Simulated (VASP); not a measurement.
# CoSi (P1) in VASP: single point with PBE

Aim: the single point of CoSi with PBE.

All numbers are computed with VASP 6.6.1; they aren't measurements. Logs are shortened: lines on timing, memory, paths and dates and some standing lists are left out, and cuts for length are marked.

## Step 1: The cell of the first run

The typed cell holds 8 atoms: a = 4.431 Å, b = 4.431 Å, c = 4.431 Å, α = 90.00°, β = 90.00°, γ = 90.00°.

## Step 2: Single point, PBE (atom 1 (Co) moved -0.200 Å towards its neighbour atom 2 (Co) at 2.725 Å)

Contents of INCAR:

```
ALGO = Fast
EDIFF = 1E-6
ENCUT = 520
GGA = PE
ISIF = 2
ISMEAR = 0
LASPH = T
LCHARG = F
LREAL = F
LWAVE = F
NBANDS = 36
NELM = 60
PREC = Accurate
SIGMA = 0.15
```

Contents of KPOINTS:

```
k-points
0
Gamma
  10 10 10
```

Contents of POSCAR:

```
CoSi
1.0
    4.4308490603      0.0000000000      0.0000000000
    0.0000000000      4.4308490603      0.0000000000
    0.0000000000      0.0000000000      4.4308490603
Co Si
4 4
Direct
    0.1296083002      0.1663068418      0.1817174532
    0.3549810884      0.8549810884      0.6450189116
    0.6450189116      0.3549810884      0.8549810884
    0.8549810884      0.6450189116      0.3549810884
    0.8431597103      0.8431597103      0.8431597103
    0.6568402897      0.1568402897      0.3431597103
    0.3431597103      0.6568402897      0.1568402897
    0.1568402897      0.3431597103      0.6568402897
```

Potentials or basis: VASP PAW PBE potentials, release 64 (Co, Si).

Started as:

```
$ cat potpaw_PBE.64/Co/POTCAR potpaw_PBE.64/Si/POTCAR > POTCAR
$ mpirun -np 1 vasp_std > vasp.out
```

OUTCAR:

```text
EDIFF = 1E-6
   ENCUT = 520
   GGA = PE
   ISIF = 2
   ISMEAR = 0
   LASPH = T
   LREAL = F
   NELM = 60
   PREC = Accurate

 ion  position               nearest neighbor table
   1  0.130  0.166  0.182-   6 2.21   8 2.25   7 2.37   5 2.43   6 2.44   7 2.45   8 2.46   4 2.56
                             2 2.67   4 2.72   3 2.72   3 2.83   2 2.92
   2  0.355  0.855  0.645-   6 2.32   7 2.34   5 2.34   8 2.34   7 2.43   8 2.43   5 2.43   1 2.67
                             3 2.72   3 2.72   4 2.72   4 2.72   1 2.92
   3  0.645  0.355  0.855-   7 2.32   6 2.34   5 2.34   8 2.34   8 2.43   6 2.43   5 2.43   1 2.72
                             4 2.72   2 2.72   2 2.72   4 2.72   1 2.83
   4  0.855  0.645  0.355-   8 2.32   5 2.34   7 2.34   6 2.34   6 2.43   5 2.43   7 2.43   1 2.56
                             1 2.72   3 2.72   2 2.72   2 2.72   3 2.72
   5  0.843  0.843  0.843-   4 2.34   3 2.34   2 2.34   1 2.43   3 2.43   4 2.43   2 2.43   6 2.74
                             7 2.74   8 2.74   6 2.74   8 2.74   7 2.74
   6  0.657  0.157  0.343-   1 2.21   2 2.32   3 2.34   4 2.34   3 2.43   4 2.43   1 2.44   8 2.74
                             5 2.74   5 2.74   7 2.74   7 2.74   8 2.74
   7  0.343  0.657  0.157-   3 2.32   2 2.34   4 2.34   1 2.37   4 2.43   2 2.43   1 2.45   6 2.74
                             8 2.74   5 2.74   8 2.74   6 2.74   5 2.74
   8  0.157  0.343  0.657-   1 2.25   4 2.32   3 2.34   2 2.34   2 2.43   3 2.43   1 2.46   6 2.74
                             7 2.74   7 2.74   5 2.74   5 2.74   6 2.74

  LATTYP: Found a simple cubic cell.
 ALAT       =     4.4308490603

  Lattice vectors:

 A1 = (   4.4308490603,   0.0000000000,   0.0000000000)
 A2 = (   0.0000000000,   4.4308490603,   0.0000000000)
 A3 = (   0.0000000000,   0.0000000000,   4.4308490603)

Analysis of symmetry for initial positions (statically):
=====================================================================
 Subroutine PRICEL returns:
 Original cell was already a primitive cell.

 Routine SETGRP: Setting up the symmetry group for a
 simple cubic supercell.

 Subroutine GETGRP returns: Found  1 space group operations
 (whereof  1 operations were pure point group operations)
 out of a pool of 48 trial point group operations.

The static configuration has the point symmetry C_1 .

Analysis of symmetry for dynamics (positions and initial velocities):
=====================================================================
 Subroutine PRICEL returns:
 Original cell was already a primitive cell.

 Routine SETGRP: Setting up the symmetry group for a
 simple cubic supercell.

 Subroutine GETGRP returns: Found  1 space group operations
 (whereof  1 operations were pure point group operations)
 out of a pool of 48 trial point group operations.

The dynamic configuration has the point symmetry C_1 .

 Subroutine INISYM returns: Found  1 space group operations
 (whereof  1 operations are pure point group operations),
 and found     1 'primitive' translations

----------------------------------------------------------------------------------------

                                     Primitive cell

  volume of cell :      86.9883

  direct lattice vectors                    reciprocal lattice vectors
     4.430849060  0.000000000  0.000000000     0.225690378  0.000000000  0.000000000
     0.000000000  4.430849060  0.000000000     0.000000000  0.225690378  0.000000000
     0.000000000  0.000000000  4.430849060     0.000000000  0.000000000  0.225690378

  length of vectors
     4.430849060  4.430849060  4.430849060     0.225690378  0.225690378  0.225690378

  position of ions in fractional coordinates (direct lattice)
     0.129608300  0.166306842  0.181717453
     0.354981088  0.854981088  0.645018912
     0.645018912  0.354981088  0.854981088
     0.854981088  0.645018912  0.354981088
     0.843159710  0.843159710  0.843159710
     0.656840290  0.156840290  0.343159710
     0.343159710  0.656840290  0.156840290
     0.156840290  0.343159710  0.656840290

  ion indices of the primitive-cell ions
   primitive index   ion index
                 1           1
                 2           2
                 3           3
                 4           4
                 5           5
                 6           6
                 7           7
                 8           8

----------------------------------------------------------------------------------------

 KPOINTS: k-points

Automatic generation of k-mesh.
 Grid dimensions read from file:
 generate k-points for:   10   10   10

 Generating k-lattice:

  Cartesian coordinates                     Fractional coordinates (reciprocal lattice)
     0.022569038  0.000000000  0.000000000     0.100000000  0.000000000  0.000000000
     0.000000000  0.022569038  0.000000000     0.000000000  0.100000000  0.000000000
     0.000000000  0.000000000  0.022569038     0.000000000  0.000000000  0.100000000

  Length of vectors
     0.022569038  0.022569038  0.022569038

  Shift w.r.t. Gamma in fractional coordinates (k-lattice)
     0.000000000  0.000000000  0.000000000

 Subroutine IBZKPT returns following result:
 ===========================================

 Found    504 irreducible k-points:

 Following reciprocal coordinates:
            Coordinates               Weight
  0.000000  0.000000  0.000000      1.000000
  0.100000  0.000000  0.000000      2.000000
  0.000000  0.100000  0.000000      2.000000
  0.000000  0.000000  0.100000      2.000000
  0.200000  0.000000  0.000000      2.000000
  0.000000  0.200000  0.000000      2.000000
[... 16 lines left out ...]
  0.200000  0.100000  0.000000      2.000000
  0.000000  0.200000  0.100000      2.000000
 [... further k-points ...]
   k-points           NKPTS =    504   k-points in BZ     NKDIM =    504   number of bands    NBANDS=     36
   number of dos      NEDOS =    301   number of ions     NIONS =      8
   total plane-waves  NPLWV =  46656
   dimension x,y,z NGX =    36 NGY =   36 NGZ =   36
   dimension x,y,z NGXF=    72 NGYF=   72 NGZF=   72
   ions per type =               4   4
   NGX,Y,Z   is equivalent  to a cutoff of  13.51, 13.51, 13.51 a.u.
   NGXF,Y,Z  is equivalent  to a cutoff of  27.01, 27.01, 27.01 a.u.
 SYSTEM =  unknown system
   PREC   = accura    normal or accurate (medium, high low for compatibility)
   ISTART =      0    job   : 0-new  1-cont  2-samecut
   ICHARG =      2    charge: 1-file 2-atom 10-const
   ISPIN  =      1    spin polarized calculation?
   LNONCOLLINEAR =      F non collinear calculations
   LSORBIT =      F    spin-orbit coupling
   LASPH  =      T    aspherical Exc in radial PAW
   ENCUT  =  520.0 eV  38.22 Ry    6.18 a.u.   8.24  8.24  8.24*2*pi/ulx,y,z
   NELM   =     60;   NELMIN=  2; NELMDL= -5     # of ELM steps
   EDIFF  = 0.1E-05   stopping-criterion for ELM
   LREAL  =      F    real-space projection
   EDIFFG = 0.1E-04   stopping-criterion for IOM
   NSW    =      0    number of steps for IOM
   IBRION =     -1    ionic relax: 0-MD 1-quasi-New 2-CG
   NFREE  =      0    steps in history (QN), initial steepest desc. (CG)
   ISIF   =      2    stress and relaxation
   ISYM   =      2    0-nonsym 1-usesym 2-fastsym
   POTIM  = 0.5000    time-step for ionic-motion
   TEBEG  =    0.0;   TEEND  =   0.0 temperature during run
   PSTRESS=    0.0 pullay stress
   NELECT =      52.0000    total number of electrons
   NUPDOWN=      -1.0000    fix difference up-down
   EMIN   =  10.00;   EMAX   =-10.00  energy-range for DOS
   EFERMI =   0.00;   METHOD = LEGACY
   ISMEAR =     0;   SIGMA  =   0.15  broadening in eV -4-tet -1-fermi 0-gaus
   EFERMI_NEDOS =   21; number of points for ismear=-14 and -15
   IALGO  =     68    algorithm
   IMIX   =      4    mixing-type and parameters
     AMIX     =   0.40;   BMIX     =  1.00
     AMIX_MAG =   1.60;   BMIX_MAG =  1.00
  volume/ion in A,a.u.               =      10.87        73.38
  Fermi-wavevector in a.u.,A,eV,Ry     =   1.379079  2.606080 25.876343  1.901858
  Thomas-Fermi vector in A             =   2.504081
   LORBIT       =      0    0 simple, 1 ext, 2 COOP (PROOUT), +10 PAW based schemes
   GGA     = PE    functional components
   LHFCALC =     F    Hartree Fock is set to
   AEXX    =    0.0000 exact exchange contribution
   IVDW    =     0    specifies the selected vdW correction
   LEPSILON=     F    determine dielectric tensor
   LRPA    =     F    only Hartree local field effects (RPA)
 non-spin polarized calculation
 RMM-DIIS sequential band-by-band and
 Gauss-broadening in eV      SIGMA  =   0.15
  energy-cutoff  :      520.00
  volume of cell :       86.99
 maximum number of plane-waves:      2367
 NGX is ok and might be reduce to    36
   NGX = 17   NGY = 17   NGZ = 17

 number of electron      52.0000003 magnetization

 Free energy of the ion-electron system (eV)
  ---------------------------------------------------
  ext. energy  EPLUGINS =         0.00000000
  ---------------------------------------------------
  free energy    TOTEN  =       -54.50677644 eV

  energy without entropy =      -54.48862772  energy(sigma->0) =      -54.49770208

 E-fermi :  12.1341     XC(G=0): -12.8641

 val. band max:       12.1328284429   @ k =  -0.4000   0.4000   0.4000
 cond. band min:      12.1344735977   @ k =   0.4000   0.5000   0.4000
 fundamental gap:      0.0016451548
 Fermi energy:        12.1341291653

 k-point     1 :       0.0000    0.0000    0.0000
  band No.  band energies     occupation
      1      -1.5645      2.00000
      2       3.8964      2.00000
      3       3.9235      2.00000
      4       3.9380      2.00000
      5       6.5799      2.00000
      6       6.6146      2.00000
[... 28 lines left out ...]
     35      15.7956      0.00000
     36      16.9120      0.00000

 k-point     2 :       0.1000    0.0000    0.0000
  band No.  band energies     occupation
      1      -1.4900      2.00000
      2       3.3077      2.00000
      3       3.9694      2.00000
      4       4.3841      2.00000
      5       6.2598      2.00000
      6       6.6596      2.00000
[... 850 lines left out ...]
 k-point    24 :       0.0000    0.2000    0.1000
  band No.  band energies     occupation
      1      -1.1945      2.00000
      2       2.5622      2.00000
      3       3.8187      2.00000
      4       4.8904      2.00000
      5       6.0428      2.00000
      6       6.7672      2.00000
[... 28 lines left out ...]
     35      16.7129      0.00000
     36      17.2724      0.00000

 [... further k-points ...]

------------------------ aborting loop because EDIFF is reached ----------------------------------------

  FORCE on cell =-STRESS in cart. coord.  units (eV):
  Direction    XX          YY          ZZ          XY          YZ          ZX
  --------------------------------------------------------------------------------------
  -------------------------------------------------------------------------------------
  Total        0.6233068      0.5563409      0.5521101     -0.0929557      0.7178632     -0.5398721
  in kB       11.4802570     10.2468568     10.1689336     -1.7120875     13.2218249     -9.9435294
  external PRESSURE =      10.6320158 kB  Pullay stress =       0.0000000 kB

 VOLUME and BASIS-vectors are now :
 -----------------------------------------------------------------------------
  energy-cutoff  :      520.00
  volume of cell :       86.99
      direct lattice vectors                 reciprocal lattice vectors
     4.430849060  0.000000000  0.000000000     0.225690378  0.000000000  0.000000000
     0.000000000  4.430849060  0.000000000     0.000000000  0.225690378  0.000000000
     0.000000000  0.000000000  4.430849060     0.000000000  0.000000000  0.225690378

 POSITION                                       TOTAL-FORCE (eV/Angst)
 -----------------------------------------------------------------------------------
      0.57427      0.73688      0.80516         1.061483     -1.154492     -2.020738
      1.57287      3.78829      2.85798        -0.110969      0.054105      0.269713
      2.85798      1.57287      3.78829        -0.068914     -0.038813      0.165958
      3.78829      2.85798      1.57287        -0.287107      0.431515      0.090533
      3.73591      3.73591      3.73591         0.235022      0.211961      0.223787
      2.91036      0.69494      1.52049        -0.620256      0.053358      0.349989
      1.52049      2.91036      0.69494        -0.185289      0.306748      0.100432
      0.69494      1.52049      2.91036        -0.023970      0.135618      0.820327
 -----------------------------------------------------------------------------------
    total drift:                                0.000091     -0.000040     -0.000047

  FREE ENERGIE OF THE ION-ELECTRON SYSTEM (eV)
  ---------------------------------------------------
  free  energy   TOTEN  =       -54.5067764370 eV

  energy  without entropy=      -54.4886277214  energy(sigma->0) =      -54.49770208
```

Run time: 36 min. Hardware: 1 thread of Oxide Virtual Turin-like, shared host; peak memory 1.1 GiB.

What came out:

| Item | Value |
| --- | --- |
| Free energy | -54.5068 eV |
| Pressure | 1.1 GPa |
| Largest force | 2.558 eV/Å |
| Band gap on the k mesh | zero (bands 26 and 27 overlap by 0.23 eV) |

Forces in eV/Å, atoms in the order of the input:
```
Co   1.061 -1.154 -2.021
Co  -0.111  0.054  0.270
Co  -0.069 -0.039  0.166
Co  -0.287  0.432  0.091
Si   0.235  0.212  0.224
Si  -0.620  0.053  0.350
Si  -0.185  0.307  0.100
Si  -0.024  0.136  0.820
```

Caveat: the cell differs from its parent crystal (atom 1 (Co) moved -0.200 Å towards its neighbour atom 2 (Co) at 2.725 Å); the run has no spin polarisation; forces of over 1 eV/Å act on the atoms, so gaps and moduli don't describe the material at rest. Spin polarisation is off, so any magnetic state and its effect on volume and gap are missing.
